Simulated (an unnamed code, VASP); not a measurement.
Two plane-wave programs on SiC

```
Si C
1.0
     3.04557    0.00000    0.00000
    -1.52278    2.63754    0.00000
     0.00000    0.00000   22.60000
Si C
1 1
Cartesian
  0.0000 1.7584 7.5443
  1.5228 0.8792 7.5381
```

Alike in both runs: task single point; functional r2SCAN; dispersion rVV10; k mesh 12 × 12 × 1; occupations gaussian, width 0.04 eV; no spin polarisation.

```csv
,VASP,unnamed code
version,VASP 6.6.1,unnamed code
potentials or method,"VASP PAW PBE potentials, release 64 (Si, C), cutoff 580 eV","scalar-relativistic, plane waves, PAW"
valence electrons in the cell,8,8
```

|  | VASP | unnamed code | unnamed code less VASP |
| --- | --- | --- | --- |
| gap on the k mesh at the Fermi level (eV) | 2.92 | 2.93 | +0.008 |
| least direct gap on the mesh (eV) | 3.02 | 3.03 | +0.012 |
| rms of the force components (eV/Å) | 0.022 | 0.021 | -0.0004 |

VASP's potentials were made for PBE, not for r2SCAN. Atom by atom the forces differ by 0.000 eV/Å (rms over components). The unnamed code's warnings: xc potential rough in thin density.

How long it took:

- unnamed code: 16 s of wall time on 2 threads of an Intel Xeon Platinum 8259CL (Skylake/Cascade Lake), started by `dft run input.yaml --threads 2 --pin off --max-ram 5120MiB --backend cpu --events-out ev --progress --plain --runs-dir out`.

Each run was timed once on a host shared with other jobs, which can slow it. A run may also have computed things that aren't shown. The unnamed code was a development build. These times show the scale of the cost.
